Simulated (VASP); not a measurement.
# PbS in VASP: notebook

Runs on PbS. Level: PBE. Tasks: single point.

Program: VASP 6.6.1. These are calculated values, not measurements. Logs are shortened: lines on timing, memory, paths and dates and some standing lists are left out, and cuts for length are marked.

## 1. The cell of the first run

The typed cell holds 8 atoms: a = 4.248 Å, b = 7.358 Å, c = 7.358 Å, α = 109.47°, β = 90.01°, γ = 90.01°.

## 2. Single point, PBE

The input, INCAR:

```
SYSTEM = PbS
  PREC = Accurate
  ENCUT = 520
  EDIFF = 1E-7
  ISMEAR = 0
  SIGMA = 0.1
  LREAL = .False.
  LASPH = .True.
  NELM = 100
  ALGO = Normal
  ISIF = 2
  LWAVE = .False.
  LCHARG = .False.
  GGA = PE
  NBANDS = 50
```

The input, KPOINTS:

```
regular mesh
0
Gamma
  4 2 2
  0 0 0
```

The input, POSCAR:

```
PbS
1.0
   -2.1240616417     -2.1240616417      3.0043599809
   -6.3721849251      2.1240616417     -3.0043599809
    2.1240616417     -6.3721849251     -3.0043599809
Pb S
4 4
Direct
    0.5000000000      0.7500000000      0.7500000000
    0.0000000000      0.2500000000      0.7500000000
    0.0000000000      0.7500000000      0.2500000000
    0.5000000000      0.2500000000      0.2500000000
    0.0000000000      0.0000000000      0.0000000000
    0.5000000000      0.5000000000      1.0000000000
    0.5000000000      1.0000000000      0.5000000000
    0.0000000000      0.5000000000      0.5000000000
```

Potentials or basis: VASP PAW PBE potentials, release 64 (Pb_d, S).

The run is started by

```console
$ cat potpaw_PBE.64/Pb_d/POTCAR potpaw_PBE.64/S/POTCAR > POTCAR
$ mpirun -np 1 vasp_std > vasp.out
```

OUTCAR:

```text
SYSTEM = PbS
   PREC = Accurate
   ENCUT = 520
   EDIFF = 1E-7
   ISMEAR = 0
   LREAL = .False.
   LASPH = .True.
   NELM = 100
   ISIF = 2
   GGA = PE

 ion  position               nearest neighbor table
   1  0.500  0.750  0.750-   5 3.00   6 3.00   7 3.00   8 3.00   5 3.00   8 3.00
   2  0.000  0.250  0.750-   5 3.00   6 3.00   8 3.00   7 3.00   6 3.00   7 3.00
   3  0.000  0.750  0.250-   5 3.00   7 3.00   8 3.00   6 3.00   6 3.00   7 3.00
   4  0.500  0.250  0.250-   6 3.00   7 3.00   8 3.00   5 3.00   5 3.00   8 3.00
   5  0.000  0.000  0.000-   2 3.00   3 3.00   4 3.00   1 3.00   1 3.00   4 3.00
   6  0.500  0.500  0.000-   1 3.00   3 3.00   4 3.00   2 3.00   2 3.00   3 3.00
   7  0.500  0.000  0.500-   1 3.00   2 3.00   4 3.00   3 3.00   2 3.00   3 3.00
   8  0.000  0.500  0.500-   1 3.00   2 3.00   3 3.00   4 3.00   1 3.00   4 3.00

  LATTYP: Found a base centered monoclinic cell.
 ALAT       =     8.4969299421
 B/A-ratio  =     1.4140998226
 C/A-ratio  =     0.5000000000
 COS(beta)  =    -0.0001608458

  Lattice vectors:

 A1 = (  -6.3721849251,   2.1240616417,  -3.0043599809)
 A2 = (   2.1240616417,  -6.3721849251,  -3.0043599809)
 A3 = (  -2.1240616417,  -2.1240616417,   3.0043599809)

Analysis of symmetry for initial positions (statically):
=====================================================================
 Subroutine PRICEL returns following result:

  LATTYP: Found a body centered tetragonal cell.
 ALAT       =     4.2481232834
 C/A-ratio  =     1.4144410510

  Lattice vectors:

 A1 = (  -2.1240616417,  -2.1240616417,  -3.0043599809)
 A2 = (   2.1240616417,   2.1240616417,  -3.0043599809)
 A3 = (   2.1240616417,  -2.1240616417,   3.0043599809)

   4 primitive cells build up your supercell.

 Routine SETGRP: Setting up the symmetry group for a
 base centered monoclinic supercell.

 Subroutine GETGRP returns: Found  4 space group operations
 (whereof  4 operations were pure point group operations)
 out of a pool of  4 trial point group operations.

The static configuration has the point symmetry C_2h.

Analysis of symmetry for dynamics (positions and initial velocities):
=====================================================================
 Subroutine PRICEL returns following result:

[... 104 lines left out ...]
   LREAL  =      F    real-space projection
   EDIFFG = 0.1E-05   stopping-criterion for IOM
   NSW    =      0    number of steps for IOM
   IBRION =     -1    ionic relax: 0-MD 1-quasi-New 2-CG
   NFREE  =      0    steps in history (QN), initial steepest desc. (CG)
   ISIF   =      2    stress and relaxation
   ISYM   =      2    0-nonsym 1-usesym 2-fastsym
   POTIM  = 0.5000    time-step for ionic-motion
   TEBEG  =    0.0;   TEEND  =   0.0 temperature during run
   PSTRESS=    0.0 pullay stress
   NELECT =      80.0000    total number of electrons
   NUPDOWN=      -1.0000    fix difference up-down
   EMIN   =  10.00;   EMAX   =-10.00  energy-range for DOS
   EFERMI =   0.00;   METHOD = LEGACY
   ISMEAR =     0;   SIGMA  =   0.10  broadening in eV -4-tet -1-fermi 0-gaus
   EFERMI_NEDOS =   21; number of points for ismear=-14 and -15
   IALGO  =     38    algorithm
   IMIX   =      4    mixing-type and parameters
     AMIX     =   0.40;   BMIX     =  1.00
     AMIX_MAG =   1.60;   BMIX_MAG =  1.00
  volume/ion in A,a.u.               =      27.11       182.94
  Fermi-wavevector in a.u.,A,eV,Ry     =   1.174094  2.218715 18.755578  1.378496
  Thomas-Fermi vector in A             =   2.310496
   LORBIT       =      0    0 simple, 1 ext, 2 COOP (PROOUT), +10 PAW based schemes
   GGA     = PE    functional components
   LHFCALC =     F    Hartree Fock is set to
   AEXX    =    0.0000 exact exchange contribution
   IVDW    =     0    specifies the selected vdW correction
   LEPSILON=     F    determine dielectric tensor
   LRPA    =     F    only Hartree local field effects (RPA)
 non-spin polarized calculation
 Gauss-broadening in eV      SIGMA  =   0.10
  energy-cutoff  :      520.00
  volume of cell :      216.87
 maximum number of plane-waves:      5878
 NGX is ok and might be reduce to    32

 number of electron      79.9999999 magnetization

 Free energy of the ion-electron system (eV)
  ---------------------------------------------------
  ext. energy  EPLUGINS =         0.00000000
  ---------------------------------------------------
  free energy    TOTEN  =       -34.97483463 eV

  energy without entropy =      -34.97476676  energy(sigma->0) =      -34.97480069

 E-fermi :   5.5419     XC(G=0):  -9.4997

 val. band max:        5.2964032573   @ k =   0.5000   0.5000   0.5000
 cond. band min:       5.7874234402   @ k =   0.0000   0.0000   0.0000
 fundamental gap:      0.4910201829
 Fermi energy:         5.5419051124

 k-point     1 :       0.0000    0.0000    0.0000
  band No.  band energies     occupation
      1     -11.5516      2.00000
      2     -11.4640      2.00000
      3     -11.4556      2.00000
      4     -11.4556      2.00000
      5     -11.4549      2.00000
      6     -11.4549      2.00000
[... 466 lines left out ...]
     49      10.7841      0.00000
     50      10.7887      0.00000

------------------------ aborting loop because EDIFF is reached ----------------------------------------

  FORCE on cell =-STRESS in cart. coord.  units (eV):
  Direction    XX          YY          ZZ          XY          YZ          ZX
  --------------------------------------------------------------------------------------
  -------------------------------------------------------------------------------------
  Total        0.2442014      0.2442014      0.3198333      0.1007387      0.0189904      0.0189904
  in kB        1.8040668      1.8040668      2.3628058      0.7442192      0.1402938      0.1402936
  external PRESSURE =       1.9903131 kB  Pullay stress =       0.0000000 kB

 VOLUME and BASIS-vectors are now :
 -----------------------------------------------------------------------------
  energy-cutoff  :      520.00
  volume of cell :      216.87
      direct lattice vectors                 reciprocal lattice vectors
    -2.124061642 -2.124061642  3.004359981    -0.117699032 -0.117699032  0.166424797
    -6.372184925  2.124061642 -3.004359981    -0.117699032  0.000000000 -0.083212399
     2.124061642 -6.372184925 -3.004359981     0.000000000 -0.117699032 -0.083212399

 POSITION                                       TOTAL-FORCE (eV/Angst)
 -----------------------------------------------------------------------------------
     -4.24812     -4.24812     -3.00436         0.000000      0.000000      0.000000
      0.00000     -4.24812     -3.00436         0.000000     -0.000000      0.000000
     -4.24812      0.00000     -3.00436         0.000000     -0.000000      0.000000
     -2.12406     -2.12406      0.00000         0.000000     -0.000000     -0.000000
      0.00000      0.00000      0.00000        -0.000000      0.000000      0.000000
     -4.24812      0.00000      0.00000        -0.000000      0.000000     -0.000000
      0.00000     -4.24812      0.00000        -0.000000      0.000000      0.000000
     -2.12406     -2.12406     -3.00436        -0.000000      0.000000      0.000000
 -----------------------------------------------------------------------------------
    total drift:                                0.000000      0.000000      0.000000

  FREE ENERGIE OF THE ION-ELECTRON SYSTEM (eV)
  ---------------------------------------------------
  free  energy   TOTEN  =       -34.9748346301 eV

  energy  without entropy=      -34.9747667597  energy(sigma->0) =      -34.97480069
```

stdout:

```text
POSCAR found type information on POSCAR PbS
 POSCAR found :  2 types and       8 ions
 scaLAPACK will be used
 LDA part: xc-table for (Slater+PW92), standard interpolation
 POSCAR, INCAR and KPOINTS ok, starting setup
 FFT: planning ... GRIDC
 FFT: planning ... GRID_SOFT
 FFT: planning ... GRID
 WAVECAR not read
 entering main loop
```

Run time: 84 s. Hardware: 1 thread of Intel Xeon Platinum 8259CL at 2.50GHz (Skylake/Cascade Lake), shared host; peak memory 0.33 GiB.

Results:

- Free energy: -34.9748 eV
- Pressure: 0.2 GPa
- Band gap on the k mesh: 0.49 eV

Levels at points of the mesh, in eV from the valence-band top:
```
           k point  band 36  band 37  band 38  band 39  band 40  band 41  band 42  band 43  band 44  band 45
(0.00, 0.00, 0.00)    -1.58    -1.58    -1.58     0.00     0.00     0.49     0.49     2.07     2.07     2.07
(0.50, 0.00, 0.00)    -1.69    -0.90    -0.90    -0.72    -0.72     1.50     1.50     2.24     2.24     2.51
(0.00, 0.50, 0.00)    -1.80    -1.79    -1.79    -1.07    -1.07     2.40     2.40     2.89     2.89     3.27
(0.50, 0.50, 0.00)    -2.53    -2.05    -2.05    -2.05    -2.05     2.89     2.89     2.89     2.89     3.83
(0.00, 0.50, 0.50)    -1.69    -1.57    -1.57    -0.72    -0.72     1.50     1.50     2.46     2.46     2.51
(0.50, 0.50, 0.50)    -1.58    -1.58    -1.58     0.00     0.00     0.49     0.49     2.07     2.07     2.07
```

Caveat: the k points lie up to 0.45 Å⁻¹ apart; spin-orbit coupling is left out, which moves the levels of the heavy elements. A k mesh can miss the band edges.

(Part 1 of 2 ends here.)
